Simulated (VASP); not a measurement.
# LiH13O7 in VASP: further runs

The runs below take LiH13O7 through single point, with PBE.

Program: VASP 6.6.1. These are calculated values, not measurements. Logs are shortened: lines on timing, memory, paths and dates and some standing lists are left out, and cuts for length are marked.

**1. The cell of the first run**

The cell holds a disordered packing, 21 atoms: a = 6.628 Å, b = 6.628 Å, c = 6.628 Å, α = 90.00°, β = 90.00°, γ = 90.00°.

**2. Single point, PBE**

INCAR

```
SYSTEM = LiH13O7
ALGO     = Normal         ! electronic algorithm
EDIFF    = 1E-6           ! SCF threshold, eV
ENCUT    = 650            ! plane-wave cutoff, eV
GGA      = PE             ! functional
GGA_COMPAT= .FALSE.      
ISIF     = 2              ! what is computed and relaxed
ISMEAR   = -1             ! smearing method
LASPH    = .TRUE.         ! aspherical terms in the spheres
LCHARG   = .FALSE.        ! write CHGCAR
LREAL    = .FALSE.        ! projectors in reciprocal space
LWAVE    = .FALSE.        ! write WAVECAR
NBANDS   = 45             ! bands
NELM     = 120            ! most SCF steps
PREC     = Accurate       ! precision mode
SIGMA    = 0.05           ! smearing width, eV
```

KPOINTS

```
k-points
0
G
  1 1 1
  0 0 0
```

POSCAR

```
LiH13O7
1.0
    6.6282230000      0.0000000000      0.0000000000
    0.0000000000      6.6282230000      0.0000000000
    0.0000000000      0.0000000000      6.6282230000
O H Li
7 13 1
Direct
    0.4631859851      0.2045344582      0.3597193396
    0.5944881456      0.7423558320      0.5302175259
    0.8005463908     -0.0491987068      0.2648673709
    1.0328107549     -0.0711955527      0.9229924823
    0.7962013348      0.6043852176      1.0315887079
    0.4943859010      0.1447899384      0.8219850177
    0.2386763390      0.5080094620      0.6432342424
    0.4586900592      0.1280584555      0.4872799240
    0.4245632653      0.3353387477      0.4279276663
    0.4942350310      0.7331980231      0.6486655624
    0.5743319137      0.6171639065      0.4623260261
    0.7570203960     -0.0996043736      0.4002128474
    0.7065543812      0.0612230458      0.2772085369
    0.9566515792     -0.0407499868      1.0613553587
    1.0209221989      0.0375666298      0.8265412917
    0.7674304259      0.7254131311      1.1321737365
    0.6773610363      0.5282260419      1.0851777316
    0.5548545968      0.1037382116      0.9442198912
    0.4010728064      0.2517416810      0.8685736735
    0.1789619933      0.4546920042      0.5229606789
    0.0445066498      0.6742380273     -0.1839256163
```

Potentials or basis: VASP PAW PBE potentials, release 64 (O, H, Li_sv).

The run is started by

```bash
cat potpaw_PBE.64/O/POTCAR potpaw_PBE.64/H/POTCAR potpaw_PBE.64/Li_sv/POTCAR > POTCAR
mpirun -np 1 vasp_gam > vasp.out
```

OUTCAR:

```text
SYSTEM = LiH13O7
   EDIFF = 1E-6
   ENCUT = 650
   GGA = PE
   ISIF = 2
   ISMEAR = -1
   LASPH = .TRUE.
   LREAL = .FALSE.
   NELM = 120
   PREC = Accurate

 ion  position               nearest neighbor table
   1  0.463  0.205  0.360-   8 0.99   9 1.01
   2  0.594  0.742  0.530-  11 0.95  10 1.03
   3  0.801  0.951  0.265-  13 0.96  12 1.00
   4  0.033  0.929  0.923-  15 0.97  14 1.07  21 1.83
   5  0.796  0.604  0.032-  17 1.00  16 1.06  21 2.23
   6  0.494  0.145  0.822-  18 0.94  19 0.99
   7  0.239  0.508  0.643-  20 0.96  21 2.05
   8  0.459  0.128  0.487-   1 0.99
   9  0.425  0.335  0.428-   1 1.01
  10  0.494  0.733  0.649-   2 1.03
  11  0.574  0.617  0.462-   2 0.95
  12  0.757  0.900  0.400-   3 1.00
  13  0.707  0.061  0.277-   3 0.96
  14  0.957  0.959  0.061-   4 1.07
  15  0.021  0.038  0.827-   4 0.97
  16  0.767  0.725  0.132-   5 1.06
  17  0.677  0.528  0.085-   5 1.00
  18  0.555  0.104  0.944-   6 0.94
  19  0.401  0.252  0.869-   6 0.99
  20  0.179  0.455  0.523-   7 0.96
  21  0.045  0.674  0.816-   4 1.83   7 2.05   5 2.23

  LATTYP: Found a simple cubic cell.
 ALAT       =     6.6282230000

  Lattice vectors:

 A1 = (   6.6282230000,   0.0000000000,   0.0000000000)
 A2 = (   0.0000000000,   6.6282230000,   0.0000000000)
 A3 = (   0.0000000000,   0.0000000000,   6.6282230000)

Analysis of symmetry for initial positions (statically):
=====================================================================
 Subroutine PRICEL returns:
 Original cell was already a primitive cell.

 Routine SETGRP: Setting up the symmetry group for a
 simple cubic supercell.

 Subroutine GETGRP returns: Found  1 space group operations
 (whereof  1 operations were pure point group operations)
 out of a pool of 48 trial point group operations.

The static configuration has the point symmetry C_1 .

Analysis of symmetry for dynamics (positions and initial velocities):
=====================================================================
 Subroutine PRICEL returns:
 Original cell was already a primitive cell.

 Routine SETGRP: Setting up the symmetry group for a
 simple cubic supercell.

 Subroutine GETGRP returns: Found  1 space group operations
 (whereof  1 operations were pure point group operations)
 out of a pool of 48 trial point group operations.

The dynamic configuration has the point symmetry C_1 .

 Subroutine INISYM returns: Found  1 space group operations
 (whereof  1 operations are pure point group operations),
 and found     1 'primitive' translations

----------------------------------------------------------------------------------------

                                     Primitive cell

  volume of cell :     291.2000

  direct lattice vectors                    reciprocal lattice vectors
     6.628223000  0.000000000  0.000000000     0.150869999  0.000000000  0.000000000
     0.000000000  6.628223000  0.000000000     0.000000000  0.150869999  0.000000000
     0.000000000  0.000000000  6.628223000     0.000000000  0.000000000  0.150869999

  length of vectors
     6.628223000  6.628223000  6.628223000     0.150869999  0.150869999  0.150869999

  position of ions in fractional coordinates (direct lattice)
     0.463185985  0.204534458  0.359719340
     0.594488146  0.742355832  0.530217526
     0.800546391  0.950801293  0.264867371
     0.032810755  0.928804447  0.922992482
     0.796201335  0.604385218  0.031588708
     0.494385901  0.144789938  0.821985018
[... 13 lines left out ...]
     0.178961993  0.454692004  0.522960679
     0.044506650  0.674238027  0.816074384

  ion indices of the primitive-cell ions
   primitive index   ion index
                 1           1
                 2           2
                 3           3
                 4           4
                 5           5
                 6           6
[... 13 lines left out ...]
                20          20
                21          21

----------------------------------------------------------------------------------------

 KPOINTS: k-points

Automatic generation of k-mesh.
 Grid dimensions read from file:
 generate k-points for:    1    1    1

 Generating k-lattice:

  Cartesian coordinates                     Fractional coordinates (reciprocal lattice)
     0.150869999  0.000000000  0.000000000     1.000000000  0.000000000  0.000000000
     0.000000000  0.150869999  0.000000000     0.000000000  1.000000000  0.000000000
     0.000000000  0.000000000  0.150869999     0.000000000  0.000000000  1.000000000

  Length of vectors
     0.150869999  0.150869999  0.150869999

  Shift w.r.t. Gamma in fractional coordinates (k-lattice)
     0.000000000  0.000000000  0.000000000

 Subroutine IBZKPT returns following result:
 ===========================================

 Found      1 irreducible k-points:

 Following reciprocal coordinates:
            Coordinates               Weight
  0.000000  0.000000  0.000000      1.000000
   k-points           NKPTS =      1   k-points in BZ     NKDIM =      1   number of bands    NBANDS=     45
   number of dos      NEDOS =    301   number of ions     NIONS =     21
   total plane-waves  NPLWV = 175616
   dimension x,y,z NGX =    56 NGY =   56 NGZ =   56
   dimension x,y,z NGXF=   112 NGYF=  112 NGZF=  112
   ions per type =               7  13   1
   NGX,Y,Z   is equivalent  to a cutoff of  14.05, 14.05, 14.05 a.u.
   NGXF,Y,Z  is equivalent  to a cutoff of  28.09, 28.09, 28.09 a.u.
 SYSTEM =  LiH13O7
   PREC   = accura    normal or accurate (medium, high low for compatibility)
   ISTART =      0    job   : 0-new  1-cont  2-samecut
   ICHARG =      2    charge: 1-file 2-atom 10-const
   ISPIN  =      1    spin polarized calculation?
   LNONCOLLINEAR =      F non collinear calculations
   LSORBIT =      F    spin-orbit coupling
   LASPH  =      T    aspherical Exc in radial PAW
   ENCUT  =  650.0 eV  47.77 Ry    6.91 a.u.  13.78 13.78 13.78*2*pi/ulx,y,z
   NELM   =    120;   NELMIN=  2; NELMDL= -5     # of ELM steps
   EDIFF  = 0.1E-05   stopping-criterion for ELM
   LREAL  =      F    real-space projection
   EDIFFG = 0.1E-04   stopping-criterion for IOM
   NSW    =      0    number of steps for IOM
   IBRION =     -1    ionic relax: 0-MD 1-quasi-New 2-CG
   NFREE  =      0    steps in history (QN), initial steepest desc. (CG)
   ISIF   =      2    stress and relaxation
   ISYM   =      2    0-nonsym 1-usesym 2-fastsym
   POTIM  = 0.5000    time-step for ionic-motion
   TEBEG  =    0.0;   TEEND  =   0.0 temperature during run
   PSTRESS=    0.0 pullay stress
   NELECT =      58.0000    total number of electrons
   NUPDOWN=      -1.0000    fix difference up-down
   EMIN   =  10.00;   EMAX   =-10.00  energy-range for DOS
   EFERMI =   0.00;   METHOD = LEGACY
   ISMEAR =    -1;   SIGMA  =   0.05  broadening in eV -4-tet -1-fermi 0-gaus
   EFERMI_NEDOS =   21; number of points for ismear=-14 and -15
   IALGO  =     38    algorithm
   IMIX   =      4    mixing-type and parameters
     AMIX     =   0.40;   BMIX     =  1.00
     AMIX_MAG =   1.60;   BMIX_MAG =  1.00
  volume/ion in A,a.u.               =      13.87        93.58
  Fermi-wavevector in a.u.,A,eV,Ry     =   0.956064  1.806699 12.436524  0.914059
  Thomas-Fermi vector in A             =   2.084959
   LORBIT       =      0    0 simple, 1 ext, 2 COOP (PROOUT), +10 PAW based schemes
   GGA     = PE    functional components
   LHFCALC =     F    Hartree Fock is set to
   AEXX    =    0.0000 exact exchange contribution
   IVDW    =     0    specifies the selected vdW correction
   LEPSILON=     F    determine dielectric tensor
   LRPA    =     F    only Hartree local field effects (RPA)
 non-spin polarized calculation
  energy-cutoff  :      650.00
  volume of cell :      291.20
 maximum number of plane-waves:      5510
 NGX is ok and might be reduce to    54

 number of electron      57.9999998 magnetization

 Free energy of the ion-electron system (eV)
  ---------------------------------------------------
  ext. energy  EPLUGINS =         0.00000000
  ---------------------------------------------------
  free energy    TOTEN  =      -100.23005700 eV

  energy without entropy =     -100.23005700  energy(sigma->0) =     -100.23005700

 E-fermi :  -1.4037     XC(G=0):  -5.7758

 val. band max:       -2.5978180092   @ k =   0.0000   0.0000   0.0000
 cond. band min:      -0.1428956063   @ k =   0.0000   0.0000   0.0000
 fundamental gap:      2.4549224029
 Fermi energy:        -1.4036596941

 k-point     1 :       0.0000    0.0000    0.0000
  band No.  band energies     occupation
      1     -46.7546      2.00000
      2     -23.8348      2.00000
      3     -22.8659      2.00000
      4     -22.8450      2.00000
      5     -22.7788      2.00000
      6     -22.6936      2.00000
[... 33 lines left out ...]
     40       5.4455      0.00000
     41       5.8015      0.00000
 [bands above 41 left out]

------------------------ aborting loop because EDIFF is reached ----------------------------------------

  FORCE on cell =-STRESS in cart. coord.  units (eV):
  Direction    XX          YY          ZZ          XY          YZ          ZX
  --------------------------------------------------------------------------------------
  -------------------------------------------------------------------------------------
  Total       -3.3867745      1.0937160     -6.0599742      1.4339423     -3.3761996      6.2598457
  in kB      -18.6339761      6.0176070    -33.3418755      7.8895262    -18.5757929     34.4415650
  external PRESSURE =     -15.3194149 kB  Pullay stress =       0.0000000 kB

 VOLUME and BASIS-vectors are now :
 -----------------------------------------------------------------------------
  energy-cutoff  :      650.00
  volume of cell :      291.20
      direct lattice vectors                 reciprocal lattice vectors
     6.628223000  0.000000000  0.000000000     0.150869999  0.000000000  0.000000000
     0.000000000  6.628223000  0.000000000     0.000000000  0.150869999  0.000000000
     0.000000000  0.000000000  6.628223000     0.000000000  0.000000000  0.150869999

 POSITION                                       TOTAL-FORCE (eV/Angst)
 -----------------------------------------------------------------------------------
      3.07010      1.35570      2.38430        -0.212235      0.931912      1.242712
      3.94040      4.92050      3.51440        -0.713675      0.978934      2.152712
      5.30620      6.30212      1.75560         0.118109     -0.214075      0.708909
      0.21748      6.15632      6.11780        -0.828354      0.224236      2.036619
      5.27740      4.00600      0.20938        -1.966444      1.116446      2.503454
      3.27690      0.95970      5.44830        -0.933942      0.979167     -0.709950
[... 13 lines left out ...]
      1.18620      3.01380      3.46630        -0.579845     -0.158995     -0.515719
      0.29500      4.46900      5.40912         0.216636     -0.958140     -0.364824
 -----------------------------------------------------------------------------------
    total drift:                                0.000775      0.000314     -0.001405

  FREE ENERGIE OF THE ION-ELECTRON SYSTEM (eV)
  ---------------------------------------------------
  free  energy   TOTEN  =      -100.2300570011 eV

  energy  without entropy=     -100.2300570010  energy(sigma->0) =     -100.23005700
```

It took 54 s on 1 thread of Intel Xeon (Emerald Rapids), shared host; peak memory 0.4 GiB.

Results:

```
Free energy   : -100.2301 eV
Pressure      : -1.5 GPa
Largest force : 3.374 eV/Å
```

Forces in eV/Å, atoms in the order of the input:
```
O   -0.212  0.932  1.243
O   -0.714  0.979  2.153
O    0.118 -0.214  0.709
O   -0.828  0.224  2.037
O   -1.966  1.116  2.503
O   -0.934  0.979 -0.710
O    0.175  0.567  1.108
H    0.098 -0.387 -0.363
H    0.081 -0.477 -0.601
H    1.055 -0.132 -1.736
H   -0.315 -0.838 -0.245
H    0.506 -1.131 -0.028
H   -0.769  1.429 -0.818
H    1.172 -0.164 -2.252
H   -0.090  0.501  0.296
H    1.101 -0.946 -1.716
H    1.012 -0.316 -1.091
H    0.702 -0.743  1.182
H    0.173 -0.262 -0.790
H   -0.580 -0.159 -0.516
Li   0.217 -0.958 -0.365
```

Caveat: the k points lie up to 0.95 Å⁻¹ apart, too coarse for converged energies, forces and pressures.

**3. Single point, PBE**

INCAR

```
PREC = Accurate ; ENCUT = 650
EDIFF = 1E-6 ; ISMEAR = -1
SIGMA = 0.05 ; LREAL = F
LASPH = T ; NELM = 120
ALGO = Normal ; ISIF = 2
LWAVE = F ; LCHARG = F
GGA = PE ; NBANDS = 45
GGA_COMPAT = F
```

KPOINTS

```
regular mesh
0
Gamma
  1 1 1
```

POSCAR

```
LiH13O7
1.0
    6.6282230000      0.0000000000      0.0000000000
    0.0000000000      6.6282230000      0.0000000000
    0.0000000000      0.0000000000      6.6282230000
O H Li
7 13 1
Direct
    0.4148321503      0.2905907058      0.3559777636
    0.3400308046      0.6466740784      0.6486655624
    0.5680708087     -0.2092416022      0.3325929137
    0.9860561420     -0.1608575934      0.6750979863
    0.8175494397      0.5708317297      1.1120325915
    0.8231618037      0.3062962728      0.6806500023
    0.1843178783      0.4192526413      0.8593706036
    0.4009521104      0.3677607105      0.2308009251
    0.4551747882      0.4047389474      0.4604250642
    0.4306735003      0.6820380063      0.7651372019
    0.2989639908      0.5008129630      0.7574277450
    0.4573473162     -0.2683977289      0.4132781893
    0.5323447929     -0.0698528097      0.3347201807
    0.9175309883     -0.2002799242      0.5626394887
    1.1232573195     -0.2174036691      0.6856890603
    0.7527507750      0.6758975973      1.2070052562
    0.8851693735      0.4775940701      1.2017851542
    0.9301588073      0.2303181411      0.7295167951
    0.7091644322      0.2480001050      0.7628892389
    0.2386461650      0.3697371075      0.9840193971
   -0.0834914577      0.5265513849     -0.1994048782
```

Potentials or basis: VASP PAW PBE potentials, release 64 (O, H, Li_sv).

The run is started by

```bash
cat potpaw_PBE.64/O/POTCAR potpaw_PBE.64/H/POTCAR potpaw_PBE.64/Li_sv/POTCAR > POTCAR
mpirun -np 1 vasp_gam > vasp.out
```

Wall time 52 s (1 thread of Intel Xeon (Emerald Rapids), shared host); peak memory 0.4 GiB.

The run converged. Its results:

- Free energy: -100.6351 eV
- Pressure: 0.7 GPa
- Largest force: 4.032 eV/Å

Forces in eV/Å, atoms in the order of the input:
```
O    0.690  1.912  1.445
O    2.002  0.443  0.620
O    0.084 -0.444 -0.078
O    0.602  1.109  3.829
O   -0.353  0.888  0.433
O   -3.896  0.125  0.048
O   -0.334 -0.795  0.201
H    0.211 -0.085  0.327
H   -0.977 -1.904 -1.690
H   -0.407  0.549 -1.349
H   -1.476 -0.115 -0.094
H    0.159 -0.373  0.634
H    0.030  1.290 -0.158
H   -1.390 -0.903 -3.306
H    0.647 -0.349 -0.784
H    0.086 -1.033 -1.039
H    0.109 -0.165  0.079
H    2.693 -1.763  0.575
H    0.784  0.578 -1.123
H    0.059 -0.266  0.329
Li   0.676  1.299  1.100
```

Stress tensor (GPa, compression positive):
```
 1.08  0.32  0.49
 0.32  1.32 -1.23
 0.49 -1.23 -0.35
```

Levels at points of the mesh, in eV from the Fermi level:
```
           k point  band 25  band 26  band 27  band 28  band 29  band 30  band 31  band 32  band 33  band 34
(0.00, 0.00, 0.00)    -2.49    -2.21    -2.00    -1.64    -1.20     2.25     5.10     5.24     5.53     6.12
```

Caveat: the k points lie up to 0.95 Å⁻¹ apart, too coarse for converged energies, forces and pressures; the atoms stand as in a frame of molecular dynamics.

(Part 1 of 2 ends here.)
